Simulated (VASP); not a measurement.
# CO2 (I-42d) in VASP: notebook

CO2 is run at these levels: r2SCAN, PBE; tasks: single point.

Program: VASP 6.6.1. These are calculated values, not measurements. Logs are shortened: lines on timing, memory, paths and dates and some standing lists are left out, and cuts for length are marked.

### 1 The cell of the first run

It takes space group I-42d (No. 122, tetragonal). Conventional cell: a = 3.986 Å, b = 3.986 Å, c = 6.051 Å, α = 90.00°, β = 90.00°, γ = 90.00°. Within 1.9 Å of C (site symmetry -4) lie 4 O at 1.42 Å. O (site symmetry 2) has 2 C at 1.42 Å within 1.9 Å.

### 2 Single point, r2SCAN (8.01 Å³/atom)

The input, POSCAR:

```
CO2
1.0
   -1.9931521098      1.9931521098      3.0255292513
    1.9931521098     -1.9931521098      3.0255292513
    1.9931521098      1.9931521098     -3.0255292513
C O
2 4
Direct
    0.0000000000      0.0000000000      0.0000000000
    0.7500000000      0.2500000000      0.5000000000
    0.3750000000      0.2923507873      0.4173507873
    0.7076492127      0.1250000000      0.0826492127
    0.8750000000      0.9576492127      0.5826492127
    0.0423507873      0.6250000000      0.9173507873
```

The input, INCAR.step1:

```
SYSTEM = CO2
PREC = Accurate
ENCUT = 520
ISMEAR = 0
SIGMA = 0.01
LREAL = .False.
LASPH = .True.
NELM = 60
NBANDS = 25
GGA = PE
ALGO = Normal
EDIFF = 1E-4
LWAVE = .True.
LCHARG = .False.
```

The input, INCAR.step2:

```
SYSTEM = CO2
PREC = Accurate
ENCUT = 520
EDIFF = 1E-6
ISMEAR = 0
SIGMA = 0.01
LREAL = .False.
LASPH = .True.
NELM = 60
ALGO = Normal
ISIF = 2
LWAVE = .False.
LCHARG = .False.
METAGGA = R2SCAN
LMIXTAU = .True.
NBANDS = 25
ISTART = 1
```

The input, KPOINTS:

```
Automatic mesh
0
Gamma
  8 8 8
  0 0 0
```

Potentials or basis: VASP PAW PBE potentials, release 64 (C, O).

Launch:

```console
cat potpaw_PBE.64/C/POTCAR potpaw_PBE.64/O/POTCAR > POTCAR
cp INCAR.step1 INCAR
mpirun -np 1 vasp_std > vasp.out
cp INCAR.step2 INCAR
mpirun -np 1 vasp_std > vasp.out
```

OUTCAR:

```text
SYSTEM = CO2
   PREC = Accurate
   ENCUT = 520
   EDIFF = 1E-6
   ISMEAR = 0
   LREAL = .False.
   LASPH = .True.
   NELM = 60
   ISIF = 2
   METAGGA = R2SCAN
   ISTART = 1

 ion  position               nearest neighbor table
   1  0.000  0.000  0.000-   4 1.42   5 1.42   6 1.42   3 1.42
   2  0.750  0.250  0.500-   3 1.42   4 1.42   5 1.42   6 1.42
   3  0.375  0.292  0.417-   2 1.42   1 1.42
   4  0.708  0.125  0.083-   1 1.42   2 1.42
   5  0.875  0.958  0.583-   1 1.42   2 1.42
   6  0.042  0.625  0.917-   1 1.42   2 1.42

  LATTYP: Found a body centered tetragonal cell.
 ALAT       =     3.9863042196
 C/A-ratio  =     1.5179620444

  Lattice vectors:

 A1 = (  -1.9931521098,   1.9931521098,   3.0255292513)
 A2 = (   1.9931521098,  -1.9931521098,   3.0255292513)
 A3 = (   1.9931521098,   1.9931521098,  -3.0255292513)

Analysis of symmetry for initial positions (statically):
=====================================================================
 Subroutine PRICEL returns:
 Original cell was already a primitive cell.

 Routine SETGRP: Setting up the symmetry group for a
 body centered tetragonal supercell.

 Subroutine GETGRP returns: Found  8 space group operations
 (whereof  4 operations were pure point group operations)
 out of a pool of 16 trial point group operations.

The static configuration has the point symmetry S_4 .
 The point group associated with its full space group is D_2d.

Analysis of symmetry for dynamics (positions and initial velocities):
=====================================================================
 Subroutine PRICEL returns:
 Original cell was already a primitive cell.

 Routine SETGRP: Setting up the symmetry group for a
 body centered tetragonal supercell.

 Subroutine GETGRP returns: Found  8 space group operations
 (whereof  4 operations were pure point group operations)
 out of a pool of 16 trial point group operations.

The dynamic configuration has the point symmetry S_4 .
 The point group associated with its full space group is D_2d.

 Subroutine INISYM returns: Found  8 space group operations
 (whereof  4 operations are pure point group operations),
 and found     1 'primitive' translations

----------------------------------------------------------------------------------------

                                     Primitive cell

  volume of cell :      48.0775

  direct lattice vectors                    reciprocal lattice vectors
[... 97 lines left out ...]
   EDIFFG = 0.1E-04   stopping-criterion for IOM
   NSW    =      0    number of steps for IOM
   IBRION =     -1    ionic relax: 0-MD 1-quasi-New 2-CG
   NFREE  =      0    steps in history (QN), initial steepest desc. (CG)
   ISIF   =      2    stress and relaxation
   ISYM   =      2    0-nonsym 1-usesym 2-fastsym
   POTIM  = 0.5000    time-step for ionic-motion
   TEBEG  =    0.0;   TEEND  =   0.0 temperature during run
   PSTRESS=    0.0 pullay stress
   NELECT =      32.0000    total number of electrons
   NUPDOWN=      -1.0000    fix difference up-down
   EMIN   =  10.00;   EMAX   =-10.00  energy-range for DOS
   EFERMI =   0.00;   METHOD = LEGACY
   ISMEAR =     0;   SIGMA  =   0.01  broadening in eV -4-tet -1-fermi 0-gaus
   EFERMI_NEDOS =   21; number of points for ismear=-14 and -15
   IALGO  =     38    algorithm
   IMIX   =      4    mixing-type and parameters
     AMIX     =   0.40;   BMIX     =  1.00
     AMIX_MAG =   1.60;   BMIX_MAG =  1.00
  volume/ion in A,a.u.               =       8.01        54.07
  Fermi-wavevector in a.u.,A,eV,Ry     =   1.429368  2.701114 27.797969  2.043093
  Thomas-Fermi vector in A             =   2.549329
   LORBIT       =      0    0 simple, 1 ext, 2 COOP (PROOUT), +10 PAW based schemes
   METAGGA = R2SCAN    functional components
   LHFCALC =     F    Hartree Fock is set to
   AEXX    =    0.0000 exact exchange contribution
   IVDW    =     0    specifies the selected vdW correction
   LEPSILON=     F    determine dielectric tensor
   LRPA    =     F    only Hartree local field effects (RPA)
 non-spin polarized calculation
 Gauss-broadening in eV      SIGMA  =   0.01
  energy-cutoff  :      520.00
  volume of cell :       48.08
 maximum number of plane-waves:      1314
   NGX = 15   NGY = 15   NGZ = 15

 number of electron      31.9999998 magnetization

 Free energy of the ion-electron system (eV)
  ---------------------------------------------------
  ext. energy  EPLUGINS =         0.00000000
  ---------------------------------------------------
  free energy    TOTEN  =       -49.27779168 eV

  energy without entropy =      -49.27779168  energy(sigma->0) =      -49.27779168

 E-fermi :   1.5566     XC(G=0): -11.7410

 val. band max:        1.3842180273   @ k =   0.5000   0.0000   0.0000
 cond. band min:       9.6357131160   @ k =   0.0000   0.0000   0.0000
 fundamental gap:      8.2514950887
 Fermi energy:         1.5565750466

 k-point     1 :       0.0000    0.0000    0.0000
  band No.  band energies     occupation
      1     -23.3454      2.00000
      2     -18.3349      2.00000
      3     -18.3349      2.00000
      4     -17.6706      2.00000
      5     -13.3780      2.00000
      6      -8.0788      2.00000
[... 661 lines left out ...]
     24      16.2347      0.00000
     25      17.2992      0.00000

 [... further k-points ...]

------------------------ aborting loop because EDIFF is reached ----------------------------------------

  FORCE on cell =-STRESS in cart. coord.  units (eV):
  Direction    XX          YY          ZZ          XY          YZ          ZX
  --------------------------------------------------------------------------------------
  -------------------------------------------------------------------------------------
  Total       -3.9242759     -3.9242759     -3.6952854      0.0000000      0.0000000      0.0000000
  in kB     -130.7759486   -130.7759486   -123.1448714      0.0000000      0.0000000      0.0000000
  external PRESSURE =    -128.2322562 kB  Pullay stress =       0.0000000 kB

 VOLUME and BASIS-vectors are now :
 -----------------------------------------------------------------------------
  energy-cutoff  :      520.00
  volume of cell :       48.08
      direct lattice vectors                 reciprocal lattice vectors
    -1.993152110  1.993152110  3.025529251     0.000000000  0.250858927  0.165260342
     1.993152110 -1.993152110  3.025529251     0.250858927  0.000000000  0.165260342
     1.993152110  1.993152110 -3.025529251     0.250858927  0.250858927  0.000000000

 POSITION                                       TOTAL-FORCE (eV/Angst)
 -----------------------------------------------------------------------------------
      0.00000      0.00000      0.00000         0.000000      0.000000      0.000000
      0.00000      1.99315      1.51276         0.000000      0.000000     -0.000000
      0.66711      0.99658      0.75638        -0.667031      0.000000      0.000000
     -0.99658      1.32604      2.26915         0.000000      0.667031      0.000000
      1.32604      0.99658      3.78191         0.667031      0.000000      0.000000
      2.98973      0.66711     -0.75638        -0.000000     -0.667031      0.000000
 -----------------------------------------------------------------------------------
    total drift:                                0.000002      0.000002      0.000001

  FREE ENERGIE OF THE ION-ELECTRON SYSTEM (eV)
  ---------------------------------------------------
  free  energy   TOTEN  =       -49.2777916831 eV

  energy  without entropy=      -49.2777916831  energy(sigma->0) =      -49.27779168
```

OUTCAR.step1:

```text
SYSTEM = CO2
   PREC = Accurate
   ENCUT = 520
   ISMEAR = 0
   LREAL = .False.
   LASPH = .True.
   NELM = 60
[... 910 lines left out ...]
     -0.99658      1.32604      2.26915         0.000000      0.448584     -0.000000
      1.32604      0.99658      3.78191         0.448584      0.000000     -0.000000
      2.98973      0.66711     -0.75638         0.000000     -0.448584     -0.000000
 -----------------------------------------------------------------------------------
    total drift:                                0.000003      0.000003      0.000002

  FREE ENERGIE OF THE ION-ELECTRON SYSTEM (eV)
  ---------------------------------------------------
  free  energy   TOTEN  =       -43.4060125572 eV

  energy  without entropy=      -43.4060125572  energy(sigma->0) =      -43.40601256
```

OSZICAR.step1:

```text
N       E                     dE             d eps       ncg     rms          rms(c)
DAV:   1     0.152607998372E+03    0.15261E+03   -0.18491E+04  2950   0.127E+03
DAV:   2    -0.381893985321E+02   -0.19080E+03   -0.18350E+03  3732   0.291E+02
DAV:   3    -0.463097234348E+02   -0.81203E+01   -0.80655E+01  3953   0.586E+01
DAV:   4    -0.463789151213E+02   -0.69192E-01   -0.69139E-01  3457   0.619E+00
DAV:   5    -0.463795430824E+02   -0.62796E-03   -0.62770E-03  3900   0.568E-01    0.128E+01
DAV:   6    -0.434219359724E+02    0.29576E+01   -0.59781E+00  3607   0.204E+01    0.515E+00
DAV:   7    -0.434160582080E+02    0.58778E-02   -0.70711E-01  3779   0.578E+00    0.292E+00
DAV:   8    -0.434093011442E+02    0.67571E-02   -0.72282E-02  3447   0.250E+00    0.553E-01
DAV:   9    -0.434058440347E+02    0.34571E-02   -0.15542E-02  3632   0.106E+00    0.204E-01
DAV:  10    -0.434060612313E+02   -0.21720E-03   -0.25085E-03  3929   0.359E-01    0.761E-02
DAV:  11    -0.434060125572E+02    0.48674E-04   -0.20896E-04  2733   0.119E-01
   1 F= -.43406013E+02 E0= -.43406013E+02  d E =-.802558E-18
```

It took 94 s on 1 thread of Intel Xeon 6975P-C (Granite Rapids), shared host; peak memory 0.21 GiB.

Results:

* Free energy: -49.2778 eV
* Pressure: -12.8 GPa
* Largest force: 0.667 eV/Å
* Band gap on the k mesh: 8.25 eV (least direct gap 8.61 eV)

Forces on the atoms (eV/Å):
```
C    0.000  0.000  0.000
C    0.000  0.000  0.000
O   -0.667  0.000  0.000
O    0.000  0.667  0.000
O    0.667  0.000  0.000
O    0.000 -0.667  0.000
```

Levels at points of the mesh, in eV from the valence-band top:
```tsv
k point	band 12	band 13	band 14	band 15	band 16	band 17	band 18	band 19	band 20	band 21
(0.00, 0.00, 0.00)	-1.21	-1.21	-0.77	-0.77	-0.36	8.25	9.23	9.81	9.81	12.88
(0.50, 0.00, 0.00)	-2.34	-1.60	-1.30	-0.38	0.00	8.75	9.71	10.12	10.77	12.93
(0.50, 0.50, 0.00)	-2.62	-0.61	-0.61	-0.52	-0.52	9.23	9.23	10.39	10.39	12.30
(0.50, 0.50, 0.50)	-3.12	-2.79	-2.79	-0.01	-0.01	9.40	9.40	10.97	10.97	11.79
```

Caveat: the cell stands under tension; the PAW data sets were made with another functional, which shifts forces and pressure a little. r2SCAN opens gaps a little over a GGA but as a rule still falls short of measured ones.

### 3 Single point, PBE

This run uses another cell than the first one, of 7.56 Å³/atom.

The input, INCAR:

```
ALGO     = Normal         # electronic algorithm
EDIFF    = 1E-6           # SCF threshold, eV
ENCUT    = 520            # plane-wave cutoff, eV
GGA      = PE             # functional
ISIF     = 2              # what is computed and relaxed
ISMEAR   = 0              # smearing method
LASPH    = True           # aspherical terms in the spheres
LCHARG   = False          # write CHGCAR
LREAL    = False          # projectors in reciprocal space
LWAVE    = False          # write WAVECAR
NBANDS   = 25             # bands
NELM     = 100            # most SCF steps
PREC     = Accurate       # precision mode
SIGMA    = 0.01           # smearing width, eV
```

The input, KPOINTS:

```
k-points
0
Gamma
  10 10 10
```

Edit POSCAR of step 2 so:

```diff
@@ -2,5 +2,5 @@
 1.0
-   -1.9931521098      1.9931521098      3.0255292513
-    1.9931521098     -1.9931521098      3.0255292513
-    1.9931521098      1.9931521098     -3.0255292513
+   -1.9548127151      1.9548127151      2.9673315054
+    1.9548127151     -1.9548127151      2.9673315054
+    1.9548127151      1.9548127151     -2.9673315054
 C O
```

Potentials or basis: VASP PAW PBE potentials, release 64 (C, O).

Launch:

```console
cat potpaw_PBE.64/C/POTCAR potpaw_PBE.64/O/POTCAR > POTCAR
mpirun -np 1 vasp_std > vasp.out
```

OUTCAR:

```text
EDIFF = 1E-6
   ENCUT = 520
   GGA = PE
   ISIF = 2
   ISMEAR = 0
   LASPH = True
   LREAL = False
   NELM = 100
   PREC = Accurate

 ion  position               nearest neighbor table
   1  0.000  0.000  0.000-   6 1.39   4 1.39   5 1.39   3 1.39
   2  0.750  0.250  0.500-   3 1.39   4 1.39   5 1.39   6 1.39
   3  0.375  0.292  0.417-   2 1.39   1 1.39
[... 883 lines left out ...]
  --------------------------------------------------------------------------------------
  -------------------------------------------------------------------------------------
  Total        2.6654623      2.6654623      2.4684736      0.0000000      0.0000000      0.0000000
  in kB       94.1557314     94.1557314     87.1972325      0.0000000      0.0000000      0.0000000
  external PRESSURE =      91.8362318 kB  Pullay stress =       0.0000000 kB

 VOLUME and BASIS-vectors are now :
 -----------------------------------------------------------------------------
  energy-cutoff  :      520.00
  volume of cell :       45.36
      direct lattice vectors                 reciprocal lattice vectors
    -1.954812715  1.954812715  2.967331505     0.000000000  0.255778979  0.168501564
     1.954812715 -1.954812715  2.967331505     0.255778979  0.000000000  0.168501564
     1.954812715  1.954812715 -2.967331505     0.255778979  0.255778979  0.000000000

 POSITION                                       TOTAL-FORCE (eV/Angst)
 -----------------------------------------------------------------------------------
      0.00000      0.00000      0.00000        -0.000000     -0.000000      0.000000
      0.00000      1.95481      1.48367        -0.000000      0.000000      0.000000
      0.65428      0.97741      0.74183         0.341429      0.000000     -0.000000
     -0.97741      1.30053      2.22550        -0.000000     -0.341429     -0.000000
      1.30053      0.97741      3.70916        -0.341429      0.000000     -0.000000
      2.93222      0.65428     -0.74183        -0.000000      0.341429     -0.000000
 -----------------------------------------------------------------------------------
    total drift:                                0.000002      0.000002      0.000003

  FREE ENERGIE OF THE ION-ELECTRON SYSTEM (eV)
  ---------------------------------------------------
  free  energy   TOTEN  =       -43.3795744106 eV

  energy  without entropy=      -43.3795744106  energy(sigma->0) =      -43.37957441
```

Wall time 57 s (1 thread of Intel Xeon 6975P-C (Granite Rapids), shared host); peak memory 0.22 GiB.

Results:

```yaml
Free_energy: -43.3796 eV
Pressure: 9.2 GPa
Largest_force: 0.341 eV/Å
Band_gap_on_the_k_mesh: 7.74 eV (least direct gap 8.17 eV)
```

Forces in eV/Å, atoms in the order of the input:
```
C    0.000  0.000  0.000
C    0.000  0.000  0.000
O    0.341  0.000  0.000
O    0.000 -0.341  0.000
O   -0.341  0.000  0.000
O    0.000  0.341  0.000
```

Stress tensor (GPa, compression positive):
```
9.42 0.00 0.00
0.00 9.42 0.00
0.00 0.00 8.72
```

Caveat: the cell stands under pressure. A k mesh can miss the band edges.
